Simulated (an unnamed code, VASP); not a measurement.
# One calculation of Ge, two programs

```
Ge
1.0
     0.00000    2.97021    2.68733
     2.97021    0.00000    2.68733
     2.97021    2.97021    0.00000
Ge
2
Cartesian
  2.9702 2.9702 2.6873
  4.4553 4.4553 4.0310
```

Change from the starting cell: strain +0.050 along x and y, -0.050 along z, atoms carried along.

Alike in both runs: task single point; functional r2SCAN; k mesh 10 × 10 × 10; occupations gaussian, width 0.05 eV; no spin polarisation.

|  | VASP | unnamed code |
| --- | --- | --- |
| version | VASP 6.6.1 | unnamed code |
| potentials or method | VASP PAW PBE potentials, release 64 (Ge_d) | scalar-relativistic, plane waves, PAW |
| plane-wave cutoff (eV) | 520 | 500 |
| valence electrons in the cell | 28 | 28 |

```tsv
	VASP	unnamed code	unnamed code less VASP
gap on the k mesh at the Fermi level (eV)	0.11	0.12	+0.015
least direct gap on the mesh (eV)	0.60	0.56	-0.032
pressure (GPa)	-2.4	-2.4	-0.02
traceless stress, the component that is largest in VASP (GPa)	4.38	4.42	+0.032
```

VASP's potentials were made for PBE, not for r2SCAN. The functional is the same, so the differences come from potentials, cutoffs and numerics.

Cost of the runs:

- unnamed code: 5 s of wall time on 1 thread of an Intel Xeon 6975P-C (Granite Rapids), started by `dft run input.yaml --threads 1 --pin off --max-ram 2560MiB --backend cpu --events-out ev --progress --plain --runs-dir out`.

Each time is that of a single run on a shared host, so it is rough. A time includes anything else that the run computed. The unnamed code was a development build.
